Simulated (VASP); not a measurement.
Wanted: the native input for a VASP 6.6.1 run.

```yaml
Task: single point
Functional: PBE
Potentials_or_basis: VASP PAW PBE potentials, release 64 (Mg, S, O)
Cutoff: 520 eV
k_mesh: 6 × 6 × 4
Occupations: gaussian, width 0.1 eV
Spin: no spin polarisation
Dipole_correction: no
Further_INCAR_settings: ALGO = Normal; EDIFF = 1e-06; NBANDS = 16
```

The structure of Mg2SO lies in POSCAR:

```
Mg2SO
1.0
    3.8077292500      0.0000000000      0.0000000000
   -1.9038646200      3.2975902600      0.0000000000
    0.0000000000      0.0000000000      3.9664294300
Mg S O
2 1 1
Direct
    0.3333333300      0.6666666700      0.0000000000
    0.6666666700      0.3333333300      0.0000000000
    0.0000000000      0.0000000000      0.5000000000
    0.0000000000      0.0000000000      0.0000000000
```

The cell was generated, and may not be a known phase.

The input as run:

INCAR

```
SYSTEM = Mg2SO
ALGO = Normal ; EDIFF = 1E-6
ENCUT = 520 ; GGA = PE
ISIF = 2 ; ISMEAR = 0
LASPH = .True. ; LCHARG = .True.
LELF = .True. ; LREAL = .False.
LVHAR = .True. ; LWAVE = .False.
NBANDS = 16 ; NELM = 60
PREC = Accurate ; SIGMA = 0.1
```

KPOINTS

```
k-points
0
Gamma
  6 6 4
  0 0 0
```

Potentials or basis: VASP PAW PBE potentials, release 64 (Mg, S, O).

Command:

```sh
$ cat potpaw_PBE.64/Mg/POTCAR potpaw_PBE.64/S/POTCAR potpaw_PBE.64/O/POTCAR > POTCAR
$ mpirun -np 1 vasp_std > vasp.out
```

It gave:

| Item | Value |
| --- | --- |
| Pressure | 46.3 GPa |
| Band gap on the k mesh | zero (bands 8 and 9 overlap by 1.88 eV) |

Caveat: the k points lie up to 0.40 Å⁻¹ apart, too coarse for converged energies and pressures of a metal.

Wall time 22 s on 1 thread of Intel(R) Xeon(R) Platinum 8375C CPU @ 2.90GHz (Ice Lake), on a shared host, peak memory 0.16 GiB.
